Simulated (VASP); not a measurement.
Input of a VASP 6.6.1 run:

INCAR

```
SYSTEM = SbP
PREC = Accurate
ENCUT = 400
EDIFF = 1E-6
ISMEAR = 0
SIGMA = 0.02
LREAL = .FALSE.
LASPH = .TRUE.
NELM = 120
ALGO = Normal
ISIF = 2
LWAVE = .FALSE.
LCHARG = .FALSE.
LDIPOL = .TRUE.
IDIPOL = 3
DIPOL = 0.5 0.5 0.500
GGA = PE
IVDW = 12
NBANDS = 12
GGA_COMPAT = .FALSE.
NELMDL = -8
```

KPOINTS

```
Automatic mesh
0
G
  9 9 1
  0 0 0
```

File POSCAR:

```
SbP
1.0
    3.4190000000      0.0000000000      0.0000000000
   -1.7095000000      2.9609408556      0.0000000000
    0.0000000000      0.0000000000     28.0000000000
P Sb
1 1
Direct
    0.3333333333      0.6666666667      0.5276071429
    0.6666666667      0.3333333333      0.4723928571
```

Potentials or basis: VASP PAW PBE potentials, release 64 (P, Sb).

The run is started by

```sh
$ cat potpaw_PBE.64/P/POTCAR potpaw_PBE.64/Sb/POTCAR > POTCAR
$ mpirun -np 1 vasp_std > vasp.out
```

Q: What does it give for the largest force?

A: 0.099 eV/Å.

Q: Estimate the band gap on the k mesh.

A: 0.14 eV (least direct gap 2.42 eV).

Forces in eV/Å, atoms in the order of the input:
```
P    0.000  0.000 -0.099
Sb   0.000  0.000  0.099
```

Caveat: semilocal functionals underestimate gaps, and a narrow one can read as zero; spin-orbit coupling is left out, which moves the levels of the heavy elements.

The PBE+D3(BJ) single point behind this (2 atoms in its input) needed 1.8 min of wall time on one MPI rank of Intel Xeon (Emerald Rapids). The host was shared with other jobs, which can slow a run.
